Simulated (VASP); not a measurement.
# TaS2 (v_r2.a) in VASP: single point with PBEsol+D3(BJ)

Aim: the single point of TaS2 (v_r2.a) with PBEsol+D3(BJ).

Everything below comes from runs of VASP 6.6.1. Logs are shortened: lines on timing, memory, paths and dates and some standing lists are left out, and cuts for length are marked.

### 1 The cell of the first run

The cell holds a slab with vacuum, 3 atoms: a = 3.228 Å, b = 3.228 Å, c = 24.520 Å, α = 90.00°, β = 90.00°, γ = 120.00°.

### 2 Single point, PBEsol+D3(BJ)

Contents of INCAR:

```
SYSTEM = TaS2
ALGO = Normal ; DIPOL = 0.5 0.5 0.369
EDIFF = 1E-6 ; ENCUT = 400
GGA = PS ; GGA_COMPAT = .FALSE.
IDIPOL = 3 ; ISIF = 2
ISMEAR = 0 ; IVDW = 12
LASPH = .TRUE. ; LCHARG = .FALSE.
LDIPOL = .TRUE. ; LREAL = .FALSE.
LWAVE = .FALSE. ; NBANDS = 18
NELM = 120 ; NELMDL = -8
PREC = Accurate ; SIGMA = 0.04
```

Contents of KPOINTS:

```
k-points
0
G
  12 12 1
  0 0 0
```

Contents of POSCAR:

```
TaS2
1.0
    3.2276466876      0.0000000000      0.0000000000
   -1.6138233438      2.7952240259      0.0000000000
    0.0000000000      0.0000000000     24.5200000000
S Ta
2 1
Direct
    0.6666666667      0.3333333333      0.3041052718
    0.6666666667      0.3333333333      0.4326782196
    0.3333333333      0.6666666667      0.3687185477
```

Potentials or basis: VASP PAW PBE potentials, release 64 (S, Ta_pv).

Launch:

```bash
$ cat potpaw_PBE.64/S/POTCAR potpaw_PBE.64/Ta_pv/POTCAR > POTCAR
$ mpirun -np 1 vasp_std > vasp.out
```

OUTCAR:

```text
SYSTEM = TaS2
   EDIFF = 1E-6
   ENCUT = 400
   GGA = PS
   ISIF = 2
   ISMEAR = 0
   IVDW = 12
   LASPH = .TRUE.
   LREAL = .FALSE.
   NELM = 120
   NELMDL = -8
   PREC = Accurate
 IVDW          = 12

 ion  position               nearest neighbor table
   1  0.667  0.333  0.304-   3 2.45   3 2.45   3 2.45
   2  0.667  0.333  0.433-   3 2.44   3 2.44   3 2.44
   3  0.333  0.667  0.369-   2 2.44   2 2.44   2 2.44   1 2.45   1 2.45   1 2.45

  LATTYP: Found a hexagonal cell.
 ALAT       =     3.2276466876
 C/A-ratio  =     7.5968661918

  Lattice vectors:

 A1 = (   3.2276466876,   0.0000000000,   0.0000000000)
 A2 = (  -1.6138233438,   2.7952240259,   0.0000000000)
 A3 = (   0.0000000000,   0.0000000000,  24.5200000000)

Analysis of symmetry for initial positions (statically):
=====================================================================
 Subroutine PRICEL returns:
 Original cell was already a primitive cell.

 Routine SETGRP: Setting up the symmetry group for a
 hexagonal supercell.

 Subroutine GETGRP returns: Found  6 space group operations
 (whereof  6 operations were pure point group operations)
 out of a pool of 24 trial point group operations.

The static configuration has the point symmetry C_3v.

Analysis of symmetry for dynamics (positions and initial velocities):
=====================================================================
 Subroutine PRICEL returns:
 Original cell was already a primitive cell.

 Routine SETGRP: Setting up the symmetry group for a
 hexagonal supercell.

 Subroutine GETGRP returns: Found  6 space group operations
 (whereof  6 operations were pure point group operations)
 out of a pool of 24 trial point group operations.

The dynamic configuration has the point symmetry C_3v.

 Subroutine INISYM returns: Found  6 space group operations
 (whereof  6 operations are pure point group operations),
 and found     1 'primitive' translations

----------------------------------------------------------------------------------------

                                     Primitive cell

  volume of cell :     221.2193

  direct lattice vectors                    reciprocal lattice vectors
     3.227646688  0.000000000  0.000000000     0.309823254  0.178876539  0.000000000
    -1.613823344  2.795224026  0.000000000     0.000000000  0.357753078  0.000000000
     0.000000000  0.000000000 24.520000000     0.000000000  0.000000000  0.040783034

  length of vectors
     3.227646688  3.227646688 24.520000000     0.357753078  0.357753078  0.040783034

  position of ions in fractional coordinates (direct lattice)
     0.666666667  0.333333333  0.304105272
     0.666666667  0.333333333  0.432678220
     0.333333333  0.666666667  0.368718548

  ion indices of the primitive-cell ions
   primitive index   ion index
                 1           1
                 2           2
                 3           3

----------------------------------------------------------------------------------------

 KPOINTS: k-points

Automatic generation of k-mesh.
 Grid dimensions read from file:
 generate k-points for:   12   12    1

 Generating k-lattice:

  Cartesian coordinates                     Fractional coordinates (reciprocal lattice)
     0.025818605  0.014906378  0.000000000     0.083333333  0.000000000  0.000000000
     0.000000000  0.029812757  0.000000000     0.000000000  0.083333333  0.000000000
     0.000000000  0.000000000  0.040783034     0.000000000  0.000000000  1.000000000

  Length of vectors
     0.029812757  0.029812757  0.040783034

  Shift w.r.t. Gamma in fractional coordinates (k-lattice)
     0.000000000  0.000000000  0.000000000

 Subroutine IBZKPT returns following result:
 ===========================================

 Found     19 irreducible k-points:

 Following reciprocal coordinates:
            Coordinates               Weight
  0.000000  0.000000  0.000000      1.000000
  0.083333 -0.000000  0.000000      6.000000
  0.166667  0.000000  0.000000      6.000000
  0.250000 -0.000000  0.000000      6.000000
  0.333333  0.000000  0.000000      6.000000
  0.416667 -0.000000  0.000000      6.000000
[... 11 lines left out ...]
  0.333333  0.250000  0.000000     12.000000
  0.333333  0.333333  0.000000      2.000000
   k-points           NKPTS =     19   k-points in BZ     NKDIM =     19   number of bands    NBANDS=     18
   number of dos      NEDOS =    301   number of ions     NIONS =      3
   total plane-waves  NPLWV =  92160
   dimension x,y,z NGX =    24 NGY =   24 NGZ =  160
   dimension x,y,z NGXF=    48 NGYF=   48 NGZF=  320
   ions per type =               2   1
   NGX,Y,Z   is equivalent  to a cutoff of  12.36, 12.36, 10.85 a.u.
   NGXF,Y,Z  is equivalent  to a cutoff of  24.72, 24.72, 21.70 a.u.
 SYSTEM =  TaS2
   PREC   = accura    normal or accurate (medium, high low for compatibility)
   ISTART =      0    job   : 0-new  1-cont  2-samecut
   ICHARG =      2    charge: 1-file 2-atom 10-const
   ISPIN  =      1    spin polarized calculation?
   LNONCOLLINEAR =      F non collinear calculations
   LSORBIT =      F    spin-orbit coupling
   LASPH  =      T    aspherical Exc in radial PAW
   ENCUT  =  400.0 eV  29.40 Ry    5.42 a.u.   5.26  5.26 39.99*2*pi/ulx,y,z
   NELM   =    120;   NELMIN=  2; NELMDL= -8     # of ELM steps
   EDIFF  = 0.1E-05   stopping-criterion for ELM
   LREAL  =      F    real-space projection
   EDIFFG = 0.1E-04   stopping-criterion for IOM
   NSW    =      0    number of steps for IOM
   IBRION =     -1    ionic relax: 0-MD 1-quasi-New 2-CG
   NFREE  =      0    steps in history (QN), initial steepest desc. (CG)
   ISIF   =      2    stress and relaxation
   ISYM   =      2    0-nonsym 1-usesym 2-fastsym
   POTIM  = 0.5000    time-step for ionic-motion
   TEBEG  =    0.0;   TEEND  =   0.0 temperature during run
   PSTRESS=    0.0 pullay stress
   NELECT =      23.0000    total number of electrons
   NUPDOWN=      -1.0000    fix difference up-down
   EMIN   =  10.00;   EMAX   =-10.00  energy-range for DOS
   EFERMI =   0.00;   METHOD = LEGACY
   ISMEAR =     0;   SIGMA  =   0.04  broadening in eV -4-tet -1-fermi 0-gaus
   EFERMI_NEDOS =   21; number of points for ismear=-14 and -15
   IALGO  =     38    algorithm
   IMIX   =      4    mixing-type and parameters
     AMIX     =   0.40;   BMIX     =  1.00
     AMIX_MAG =   1.60;   BMIX_MAG =  1.00
  volume/ion in A,a.u.               =      73.74       497.62
  Fermi-wavevector in a.u.,A,eV,Ry     =   0.769797  1.454706  8.062649  0.592588
  Thomas-Fermi vector in A             =   1.870864
   LORBIT       =      0    0 simple, 1 ext, 2 COOP (PROOUT), +10 PAW based schemes
   GGA     = PS    functional components
   LHFCALC =     F    Hartree Fock is set to
   AEXX    =    0.0000 exact exchange contribution
   IVDW    =    12    specifies the selected vdW correction
   LEPSILON=     F    determine dielectric tensor
   LRPA    =     F    only Hartree local field effects (RPA)
 non-spin polarized calculation
 Gauss-broadening in eV      SIGMA  =   0.04
  energy-cutoff  :      400.00
  volume of cell :      221.22
 maximum number of plane-waves:      4042
 NGX is ok and might be reduce to    24
   NGX = 11   NGY = 11   NGZ = 79

 dipolmoment           0.000000      0.000000      0.000071 electrons x Angstroem

 number of electron      23.0000005 magnetization

 dipolmoment           0.000000      0.000000     -0.001932 electrons x Angstroem

 Free energy of the ion-electron system (eV)
  ---------------------------------------------------
  ext. energy  EPLUGINS =         0.00000000
  ---------------------------------------------------
  free energy    TOTEN  =       -24.54837214 eV

  energy without entropy =      -24.54632312  energy(sigma->0) =      -24.54734763

 E-fermi :  -3.2075     XC(G=0):  -3.0979

 val. band max:       -3.2361107455   @ k =   0.1667   0.1667   0.0000
 cond. band min:      -3.0685018232   @ k =   0.3333   0.1667   0.0000
 fundamental gap:      0.1676089223
 Fermi energy:        -3.2074860335

 k-point     1 :       0.0000    0.0000    0.0000
  band No.  band energies     occupation
      1     -37.4215      2.00000
      2     -37.2256      2.00000
      3     -37.2256      2.00000
      4     -17.4139      2.00000
      5     -15.7787      2.00000
      6      -9.0364      2.00000
[... 10 lines left out ...]
     17       1.9597      0.00000
     18       2.4878      0.00000

 k-point     2 :       0.0833   -0.0000    0.0000
  band No.  band energies     occupation
      1     -37.4159      2.00000
      2     -37.2550      2.00000
      3     -37.2322      2.00000
      4     -17.3006      2.00000
      5     -15.7429      2.00000
      6      -8.9001      2.00000
[... 10 lines left out ...]
     17       2.3633      0.00000
     18       2.6269      0.00000

 k-point     3 :       0.1667    0.0000    0.0000
  band No.  band energies     occupation
      1     -37.4005      2.00000
      2     -37.3345      2.00000
      3     -37.2503      2.00000
      4     -16.9796      2.00000
      5     -15.6414      2.00000
      6      -8.5312      2.00000
[... 10 lines left out ...]
     17       2.9174      0.00000
     18       3.0217      0.00000

 k-point     4 :       0.2500   -0.0000    0.0000
  band No.  band energies     occupation
      1     -37.4412      2.00000
      2     -37.3794      2.00000
      3     -37.2749      2.00000
      4     -16.5072      2.00000
      5     -15.4928      2.00000
      6      -8.1466      2.00000
[... 270 lines left out ...]
      4     -15.3906      2.00000
      5     -15.1237      2.00000
      6      -8.3530      2.00000
[... 10 lines left out ...]
     17       4.1995      0.00000
     18       5.1631      0.00000

 k-point    18 :       0.3333    0.2500    0.0000
  band No.  band energies     occupation
      1     -37.5759      2.00000
      2     -37.4469      2.00000
      3     -37.3293      2.00000
      4     -15.1551      2.00000
      5     -15.0353      2.00000
      6      -8.3229      2.00000
[... 10 lines left out ...]
     17       3.7304      0.00000
     18       5.0350      0.00000

 k-point    19 :       0.3333    0.3333    0.0000
  band No.  band energies     occupation
      1     -37.5438      2.00000
      2     -37.4968      2.00000
      3     -37.3264      2.00000
      4     -15.0734      2.00000
      5     -14.9935      2.00000
      6      -8.3829      2.00000
[... 10 lines left out ...]
     17       3.9940      0.00000
     18       4.4593      0.00000

------------------------ aborting loop because EDIFF is reached ----------------------------------------

 vacuum level on the upper side and lower side of the slab       (xc-potential included)        -0.026         0.011

 Edisp (eV)   -0.73677

 E8    (eV) :    -0.5016

  FORCE on cell =-STRESS in cart. coord.  units (eV):
  Direction    XX          YY          ZZ          XY          YZ          ZX
  --------------------------------------------------------------------------------------
  -------------------------------------------------------------------------------------
  Total       1.50185     1.50185     0.12038     0.00000     0.00000     0.00000
  in kB      10.87715    10.87715     0.87183     0.00000     0.00000     0.00000
  external pressure =        7.54 kB  Pullay stress =        0.00 kB

 VOLUME and BASIS-vectors are now :
 -----------------------------------------------------------------------------
  energy-cutoff  :      400.00
  volume of cell :      221.22
      direct lattice vectors                 reciprocal lattice vectors
     3.227646688  0.000000000  0.000000000     0.309823254  0.178876539  0.000000000
    -1.613823344  2.795224026  0.000000000     0.000000000  0.357753078  0.000000000
     0.000000000  0.000000000 24.520000000     0.000000000  0.000000000  0.040783034

 POSITION                                       TOTAL-FORCE (eV/Angst)
 -----------------------------------------------------------------------------------
      1.61382      0.93174      7.45666        -0.000000      0.000000      0.056614
      1.61382      0.93174     10.60927         0.000000     -0.000000      0.150876
     -0.00000      1.86348      9.04098         0.000000     -0.000000     -0.207490
 -----------------------------------------------------------------------------------
    total drift:                               -0.000000      0.000000     -0.000489

  FREE ENERGIE OF THE ION-ELECTRON SYSTEM (eV)
  ---------------------------------------------------
  free  energy   TOTEN  =       -25.2851375285 eV

  energy  without entropy=      -25.2830885121  energy(sigma->0) =      -25.28411302

 vacuum level on the upper side and lower side of the slab         2.684         2.725
```

Run time: 72 s. Hardware: 1 thread of Intel Xeon Platinum 8488C (Sapphire Rapids), shared host; peak memory 0.28 GiB.

What came out:

- Free energy: -25.2851 eV
- Largest force: 0.207 eV/Å
- Dispersion energy per atom: -0.246 eV

Forces in eV/Å, atoms in the order of the input:
```
S    0.000  0.000  0.057
S    0.000  0.000  0.151
Ta   0.000  0.000 -0.207
```

Caveat: the PAW data sets were made with another functional, which shifts forces and pressure a little; spin-orbit coupling is left out, which moves the levels of the heavy elements.
